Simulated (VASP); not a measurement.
Here is a VASP 6.6.1 calculation.

The input INCAR:

```
SYSTEM = Ho3N
PREC = Accurate ; ENCUT = 600
EDIFF = 1E-6 ; ISMEAR = 0
SIGMA = 0.2 ; LREAL = .False.
LASPH = .True. ; NELM = 200
ALGO = Normal ; ISIF = 2
LWAVE = .False. ; LCHARG = .False.
GGA = PE ; NBANDS = 24
GGA_COMPAT = .False. ; LMAXMIX = 6
```

KPOINTS

```
regular mesh
0
Gamma
  6 6 4
  0 0 0
```

File POSCAR:

```
Ho3N
1.0
    2.5029955129     -2.5065646315     -0.0708537484
    2.5029955129      2.5065646315     -0.0708537484
   -2.3034851015      0.0000000000      7.1106950260
Ho N
3 1
Direct
    0.6644087779      0.6644087779      0.8288974788
    0.3355912221      0.3355912221      0.1711025212
    0.0000000000      0.0000000000      0.5000000000
    0.5000000000      0.5000000000      0.5000000000
```

Potentials or basis: VASP PAW PBE potentials, release 64 (Ho_3, N), 4f in core.

The run is started by

```bash
$ cat potpaw_PBE.64/Ho_3/POTCAR potpaw_PBE.64/N/POTCAR > POTCAR
$ mpirun -np 1 vasp_std > vasp.out
```

(1) Predict the band gap on the k mesh.

(2) Estimate the pressure.

## Answers

(1) zero (bands 16 and 17 overlap by 1.06 eV).

(2) 0.8 GPa.

Caveat: spin-orbit coupling is left out, which moves the levels of the heavy elements; the 4f electrons are frozen in the core, so they carry no moment and show no levels; the run has no spin polarisation.

Timing: the PBE single point behind this (4 atoms in its input) took 73 s (wall time) on one MPI rank of AMD EPYC 9R45 (Zen 5). The host was shared, so the time is rough.
